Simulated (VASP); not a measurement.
Set up this calculation in VASP 6.6.1, as the native input.

```yaml
Task: single point
Functional: PBE
Potentials_or_basis: VASP PAW PBE potentials, release 64 (K_sv, Cl)
Cutoff: 500 eV
k_mesh: 4 × 4 × 4
Occupations: gaussian, width 0.1 eV
Spin: no spin polarisation
Dipole_correction: no
Further_INCAR_settings: ALGO = Normal; EDIFF = 1e-06; NBANDS = 24
```

The structure of KCl lies in POSCAR:

```
KCl
1.0
    4.5123320386      0.0000000000      0.0000000000
    0.0000000000      4.5123320386      0.0000000000
    0.0000000000      0.0000000000      6.3814011669
K Cl
2 2
Direct
    0.0000000000      0.0000000000      0.0000000000
    0.5000000000      0.5000000000      0.5000000000
    0.5000000000      0.5000000000      0.0000000000
    0.0000000000      0.0000000000      0.5000000000
```

One way to write it, as run:

INCAR

```
SYSTEM = KCl
ALGO = Normal ; EDIFF = 1E-6
ENCUT = 500 ; GGA = PE
GGA_COMPAT = .False. ; ISIF = 2
ISMEAR = 0 ; LASPH = .True.
LCHARG = .False. ; LREAL = .False.
LWAVE = .False. ; NBANDS = 24
NELM = 120 ; PREC = Accurate
SIGMA = 0.1
```

KPOINTS

```
k-points
0
Gamma
  4 4 4
  0 0 0
```

Potentials or basis: VASP PAW PBE potentials, release 64 (K_sv, Cl).

The run is started by

```sh
$ cat potpaw_PBE.64/K_sv/POTCAR potpaw_PBE.64/Cl/POTCAR > POTCAR
$ mpirun -np 1 vasp_std > vasp.out
```

Results of the run:

The pressure is 0.0 GPa and the band gap on the k mesh is 5.05 eV.

It took 57 s on 1 thread of Intel Xeon 8481C, with other jobs on the host, peak memory 0.25 GiB.
